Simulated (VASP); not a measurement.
# AcTe (P6_3/mmc) in VASP: a series of runs

The runs below take AcTe through single point, relaxation of shape and atoms at fixed volume, with PBEsol.

All numbers are computed with VASP 6.6.1; they aren't measurements. Logs are shortened: lines on timing, memory, paths and dates and some standing lists are left out, and cuts for length are marked.

### 1 The cell of the first run

The structure is hexagonal, space group P6_3/mmc (No. 194). The conventional cell has a = 4.415 Å, b = 4.415 Å, c = 8.636 Å, α = 90.00°, β = 90.00°, γ = 120.00°. Within 4.5 Å of Ac (site symmetry -3m) lie 6 Te at 3.34 Å and 8 Ac at 4.32 to 4.41 Å. Within 4.5 Å of Te (site symmetry -6m2) lie 6 Ac at 3.34 Å and 6 Te at 4.41 Å.

### 2 Single point, PBEsol

The input, INCAR:

```
SYSTEM = AcTe
ALGO = Normal ; EDIFF = 1E-6
ENCUT = 520 ; GGA = PS
ISIF = 2 ; ISMEAR = 0
LASPH = .TRUE. ; LCHARG = .FALSE.
LREAL = .FALSE. ; LWAVE = .FALSE.
NBANDS = 25 ; NELM = 100
PREC = Accurate ; SIGMA = 0.05
```

The input, KPOINTS:

```
k-points
0
G
  8 8 4
  0 0 0
```

The input, POSCAR:

```
AcTe
1.0
    4.4149444236      0.0000000000      0.0000000000
   -2.2074722118      3.8234540271      0.0000000000
    0.0000000000      0.0000000000      8.6356311849
Ac Te
2 2
Direct
    0.0000000000      0.0000000000      0.0000000000
    0.0000000000      0.0000000000      0.5000000000
    0.3333333333      0.6666666667      0.2500000000
    0.6666666667      0.3333333333      0.7500000000
```

Potentials or basis: VASP PAW PBE potentials, release 64 (Ac, Te).

Run with:

```console
cat potpaw_PBE.64/Ac/POTCAR potpaw_PBE.64/Te/POTCAR > POTCAR
mpirun -np 1 vasp_std > vasp.out
```

OUTCAR:

```text
SYSTEM = AcTe
   EDIFF = 1E-6
   ENCUT = 520
   GGA = PS
   ISIF = 2
   ISMEAR = 0
   LASPH = .TRUE.
   LREAL = .FALSE.
   NELM = 100
   PREC = Accurate

 ion  position               nearest neighbor table
   1  0.000  0.000  0.000-   3 3.34   4 3.34   3 3.34   4 3.34   4 3.34   3 3.34
   2  0.000  0.000  0.500-   3 3.34   4 3.34   3 3.34   4 3.34   4 3.34   3 3.34
   3  0.333  0.667  0.250-   1 3.34   2 3.34   1 3.34   2 3.34   1 3.34   2 3.34
   4  0.667  0.333  0.750-   1 3.34   2 3.34   1 3.34   2 3.34   1 3.34   2 3.34

  LATTYP: Found a hexagonal cell.
 ALAT       =     4.4149444236
 C/A-ratio  =     1.9559999756

  Lattice vectors:

 A1 = (   4.4149444236,   0.0000000000,   0.0000000000)
 A2 = (  -2.2074722118,   3.8234540271,   0.0000000000)
 A3 = (   0.0000000000,   0.0000000000,   8.6356311849)

Analysis of symmetry for initial positions (statically):
=====================================================================
 Subroutine PRICEL returns:
 Original cell was already a primitive cell.

 Routine SETGRP: Setting up the symmetry group for a
 hexagonal supercell.

 Subroutine GETGRP returns: Found 24 space group operations
 (whereof 12 operations were pure point group operations)
 out of a pool of 24 trial point group operations.

The static configuration has the point symmetry D_3d.
 The point group associated with its full space group is D_6h.

Analysis of symmetry for dynamics (positions and initial velocities):
=====================================================================
 Subroutine PRICEL returns:
 Original cell was already a primitive cell.

 Routine SETGRP: Setting up the symmetry group for a
 hexagonal supercell.

 Subroutine GETGRP returns: Found 24 space group operations
 (whereof 12 operations were pure point group operations)
 out of a pool of 24 trial point group operations.

The dynamic configuration has the point symmetry D_3d.
 The point group associated with its full space group is D_6h.

 Subroutine INISYM returns: Found 24 space group operations
 (whereof 12 operations are pure point group operations),
 and found     1 'primitive' translations

----------------------------------------------------------------------------------------

                                     Primitive cell

[... 86 lines left out ...]
   ISTART =      0    job   : 0-new  1-cont  2-samecut
   ICHARG =      2    charge: 1-file 2-atom 10-const
   ISPIN  =      1    spin polarized calculation?
   LNONCOLLINEAR =      F non collinear calculations
   LSORBIT =      F    spin-orbit coupling
   LASPH  =      T    aspherical Exc in radial PAW
   ENCUT  =  520.0 eV  38.22 Ry    6.18 a.u.   8.21  8.21 16.06*2*pi/ulx,y,z
   NELM   =    100;   NELMIN=  2; NELMDL= -5     # of ELM steps
   EDIFF  = 0.1E-05   stopping-criterion for ELM
   LREAL  =      F    real-space projection
   EDIFFG = 0.1E-04   stopping-criterion for IOM
   NSW    =      0    number of steps for IOM
   IBRION =     -1    ionic relax: 0-MD 1-quasi-New 2-CG
   NFREE  =      0    steps in history (QN), initial steepest desc. (CG)
   ISIF   =      2    stress and relaxation
   ISYM   =      2    0-nonsym 1-usesym 2-fastsym
   POTIM  = 0.5000    time-step for ionic-motion
   TEBEG  =    0.0;   TEEND  =   0.0 temperature during run
   PSTRESS=    0.0 pullay stress
   NELECT =      34.0000    total number of electrons
   NUPDOWN=      -1.0000    fix difference up-down
   EMIN   =  10.00;   EMAX   =-10.00  energy-range for DOS
   EFERMI =   0.00;   METHOD = LEGACY
   ISMEAR =     0;   SIGMA  =   0.05  broadening in eV -4-tet -1-fermi 0-gaus
   EFERMI_NEDOS =   21; number of points for ismear=-14 and -15
   IALGO  =     38    algorithm
   IMIX   =      4    mixing-type and parameters
     AMIX     =   0.40;   BMIX     =  1.00
     AMIX_MAG =   1.60;   BMIX_MAG =  1.00
  volume/ion in A,a.u.               =      36.44       245.93
  Fermi-wavevector in a.u.,A,eV,Ry     =   1.007727  1.904327 13.816893  1.015513
  Thomas-Fermi vector in A             =   2.140549
   LORBIT       =      0    0 simple, 1 ext, 2 COOP (PROOUT), +10 PAW based schemes
   GGA     = PS    functional components
   LHFCALC =     F    Hartree Fock is set to
   AEXX    =    0.0000 exact exchange contribution
   IVDW    =     0    specifies the selected vdW correction
   LEPSILON=     F    determine dielectric tensor
   LRPA    =     F    only Hartree local field effects (RPA)
 non-spin polarized calculation
 Gauss-broadening in eV      SIGMA  =   0.05
  energy-cutoff  :      520.00
  volume of cell :      145.77
 maximum number of plane-waves:      3956
 NGX is ok and might be reduce to    36
   NGX = 17   NGY = 17   NGZ = 33

 number of electron      34.0000001 magnetization

 Free energy of the ion-electron system (eV)
  ---------------------------------------------------
  ext. energy  EPLUGINS =         0.00000000
  ---------------------------------------------------
  free energy    TOTEN  =       -21.73746460 eV

  energy without entropy =      -21.73445299  energy(sigma->0) =      -21.73595880

 E-fermi :   7.1970     XC(G=0):  -9.6384

 val. band max:        7.1736063863   @ k =   0.3750   0.0000   0.2500
 cond. band min:       7.2287519628   @ k =   0.3750   0.1250   0.0000
 fundamental gap:      0.0551455765
 Fermi energy:         7.1969643370

 k-point     1 :       0.0000    0.0000    0.0000
  band No.  band energies     occupation
      1     -28.6872      2.00000
      2     -28.6741      2.00000
      3      -9.0967      2.00000
      4      -8.3597      2.00000
      5      -8.3243      2.00000
      6      -8.3243      2.00000
[... 661 lines left out ...]
     24      10.1054      0.00000
     25      11.1026      0.00000

 [... further k-points ...]
[... 5 lines left out ...]
  --------------------------------------------------------------------------------------
  -------------------------------------------------------------------------------------
  Total        0.0686946      0.0686946      0.0508938      0.0000000     -0.0000000      0.0000000
  in kB        0.7550194      0.7550194      0.5593715      0.0000000     -0.0000000      0.0000000
  external PRESSURE =       0.6898034 kB  Pullay stress =       0.0000000 kB

 VOLUME and BASIS-vectors are now :
 -----------------------------------------------------------------------------
  energy-cutoff  :      520.00
  volume of cell :      145.77
      direct lattice vectors                 reciprocal lattice vectors
     4.414944424  0.000000000  0.000000000     0.226503417  0.130771809  0.000000000
    -2.207472212  3.823454027  0.000000000     0.000000000  0.261543618  0.000000000
     0.000000000  0.000000000  8.635631185     0.000000000  0.000000000  0.115799295

 POSITION                                       TOTAL-FORCE (eV/Angst)
 -----------------------------------------------------------------------------------
      0.00000      0.00000      0.00000         0.000000      0.000000     -0.000000
      0.00000      0.00000      4.31782         0.000000      0.000000     -0.000000
     -0.00000      2.54897      2.15891        -0.000000     -0.000000     -0.000000
      2.20747      1.27448      6.47672         0.000000      0.000000      0.000000
 -----------------------------------------------------------------------------------
    total drift:                               -0.000000      0.000000     -0.000000

  FREE ENERGIE OF THE ION-ELECTRON SYSTEM (eV)
  ---------------------------------------------------
  free  energy   TOTEN  =       -21.7374646038 eV

  energy  without entropy=      -21.7344529911  energy(sigma->0) =      -21.73595880
```

OSZICAR:

```text
N       E                     dE             d eps       ncg     rms          rms(c)
DAV:   1     0.338431105385E+03    0.33843E+03   -0.12470E+04  1500   0.118E+03
DAV:   2     0.240248195251E+02   -0.31441E+03   -0.30723E+03  1804   0.321E+02
DAV:   3    -0.185101543008E+02   -0.42535E+02   -0.41682E+02  2400   0.113E+02
DAV:   4    -0.218047832244E+02   -0.32946E+01   -0.32754E+01  2688   0.300E+01
DAV:   5    -0.219030101225E+02   -0.98227E-01   -0.98134E-01  2312   0.498E+00    0.182E+01
DAV:   6    -0.217706979851E+02    0.13231E+00   -0.27922E-01  2532   0.236E+00    0.112E+01
DAV:   7    -0.217410224930E+02    0.29675E-01   -0.24582E-01  2360   0.226E+00    0.424E-01
DAV:   8    -0.217371745143E+02    0.38480E-02   -0.47294E-02  2189   0.978E-01    0.152E-01
DAV:   9    -0.217375103133E+02   -0.33580E-03   -0.36107E-03  2384   0.299E-01    0.126E-01
DAV:  10    -0.217374708665E+02    0.39447E-04   -0.15665E-04  2388   0.571E-02    0.880E-02
DAV:  11    -0.217374694760E+02    0.13904E-05   -0.20330E-04  2008   0.807E-02    0.438E-02
DAV:  12    -0.217374662809E+02    0.31952E-05   -0.17027E-05  2494   0.277E-02    0.283E-02
DAV:  13    -0.217374651514E+02    0.11295E-05   -0.18968E-06  1615   0.684E-03    0.181E-02
DAV:  14    -0.217374646038E+02    0.54765E-06   -0.27793E-06  1701   0.734E-03
   1 F= -.21737465E+02 E0= -.21735959E+02  d E =-.301161E-02
```

stdout:

```text
POSCAR found type information on POSCAR AcTe
 POSCAR found :  2 types and       4 ions
 scaLAPACK will be used
 -----------------------------------------------------------------------------
|                                                                             |
|                                                                             |
|     You enforced a specific xc type in the INCAR file but a different       |
|     I HOPE YOU KNOW WHAT YOU ARE DOING!                                     |
|                                                                             |
 -----------------------------------------------------------------------------

 LDA part: xc-table for (Slater+PW92), standard interpolation
 POSCAR, INCAR and KPOINTS ok, starting setup
 FFT: planning ... GRIDC
 FFT: planning ... GRID_SOFT
 FFT: planning ... GRID
 WAVECAR not read
 entering main loop
```

Wall time 74 s (1 thread of AMD EPYC 9R45 (Zen 5), shared host); peak memory 0.3 GiB.

What came out:

* Free energy: -21.7375 eV
* Pressure: 0.1 GPa
* Band gap on the k mesh: zero (bands 17 and 18 overlap by 0.74 eV)

Levels at points of the mesh, in eV from the Fermi level:
```csv
k point,band 15,band 16,band 17,band 18,band 19,band 20
"(0.00, 0.00, 0.00)",-2.00,-2.00,-1.42,0.70,0.70,0.92
"(0.50, 0.00, 0.00)",-2.79,-2.33,-1.15,-0.25,2.25,2.28
"(0.00, 0.00, 0.50)",-2.64,-2.64,0.12,0.12,1.32,1.32
"(0.50, 0.00, 0.50)",-2.95,-2.95,-0.38,-0.38,1.65,1.65
```

Caveat: the PAW data sets were made with another functional, which shifts forces and pressure a little; spin-orbit coupling is left out, which moves the levels of the heavy elements.

[end of part 1 of 2]

The gap in the log of VASP goes by the Fermi energy; the results here count the filled bands.